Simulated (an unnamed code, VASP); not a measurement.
# Ta2F in VASP and in the unnamed code

```
CELL_PARAMETERS angstrom
1.56976 0.90630 5.74266
-1.56976 0.90630 5.74266
0.00000 -1.81260 5.74266
ATOMIC_POSITIONS crystal
Ta 0.77699 0.77699 0.77699
Ta 0.22301 0.22301 0.22301
F 0.00000 0.00000 0.00000
```

Change from the starting cell: species swapped into the Ho2C type (R-3m, No. 166).

Alike in both runs: functional PBE; k mesh 18 × 18 × 18; occupations gaussian, width 0.1 eV; no spin polarisation.

The unnamed code relaxed the structure, and its values are those at the end. VASP's run is a single point on that final structure, the one shown.

```csv
,VASP,unnamed code
version,VASP 6.6.1,unnamed code
potentials or method,"VASP PAW PBE potentials, release 64 (Ta_pv, F)","scalar-relativistic, plane waves, PAW"
plane-wave cutoff (eV),520,420
valence electrons in the cell,29,33
```

```csv
,VASP,unnamed code,unnamed code less VASP
gap on the k mesh at the Fermi level (eV),none,none,-
pressure (GPa),0.0,0.0,+0.03
```

A gap of «none» marks a metal or a gap that the smearing closes. With one functional, cell and mesh, what is left measures potentials, basis and numerics. VASP's potentials hold 29 valence electrons a cell and the unnamed code's 33, so a difference there can come from the potentials and not from the codes.

Neither program's run includes spin-orbit coupling.

Run times:

|  | VASP | unnamed code |
| --- | --- | --- |
| wall time | not given | 125 s |
| run on | 1 core | 1 thread |
| processor | Intel Xeon Platinum 8488C (Sapphire Rapids) | Intel Xeon Platinum 8488C (Sapphire Rapids) |
| launch command | `mpirun -np 1 vasp_std > vasp.out` | `dft run input.yaml --threads 1 --pin off --max-ram 2560MiB --backend cpu --events-out ev --progress --plain --runs-dir out` |

Each time is that of a single run on a shared host, so it is rough. The unnamed code's time covers its whole relaxation, of 5 steps. The unnamed code was a development build.
